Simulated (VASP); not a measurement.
MgO2: single point with PBE

The system is MgO2.

```xyz
6
Lattice="-2.2153 2.2153 2.7320 2.2153 -2.2153 2.7320 2.2153 2.2153 -2.7320" Properties=species:S:1:pos:R:3 pbc="T T T"
Mg    0.0000    0.0000    1.3660
Mg    0.0000    0.0000    4.0980
O     2.7455    0.5302    0.0000
O     1.6850    0.5302    2.7320
O    -0.5302    1.6850    2.7320
O     0.5302    1.6850    0.0000
```

```json
{"Program": "VASP 6.6.1", "Task": "single point", "Functional": "PBE", "Potentials or basis": "VASP PAW PBE potentials, release 64 (Mg, O)", "Cutoff": "520 eV", "k mesh": "8 × 8 × 8", "Occupations": "gaussian, width 0.02 eV", "Spin": "no spin polarisation"}
```

* Pressure: -0.4 GPa
* Largest force: 0.170 eV/Å
* Band gap on the k mesh: 2.69 eV, indirect (least direct gap 3.57 eV)

Forces on the atoms (eV/Å):
```
Mg   0.000  0.000  0.000
Mg   0.000  0.000  0.000
O    0.120  0.120  0.000
O   -0.120  0.120  0.000
O   -0.120 -0.120  0.000
O    0.120 -0.120  0.000
```

Stress tensor (GPa, compression positive):
```
-0.10  0.00  0.00
 0.00 -0.10  0.00
 0.00  0.00 -0.91
```

Levels at points of the mesh, in eV from the valence-band top:
```
           k point  band 12  band 13  band 14  band 15  band 16  band 17
(0.00, 0.00, 0.00)    -2.59    -2.59    -0.26     4.03     4.03     4.51
(0.50, 0.00, 0.00)    -1.96    -1.70    -1.70     2.98     2.98     7.63
(0.50, 0.50, 0.00)    -1.88    -1.60    -1.18     3.54     3.94     7.42
(0.50, 0.50, 0.50)    -1.20    -1.20     0.00     3.76     3.76     8.74
```

It took 60 s on 1 thread of Intel(R) Xeon(R) Platinum 8259CL CPU @ 2.50GHz (Skylake/Cascade Lake), with other jobs on the host, peak memory 0.21 GiB.

A k mesh can miss the band edges. A hybrid or GW would open this gap; PBE tends to underestimate it.
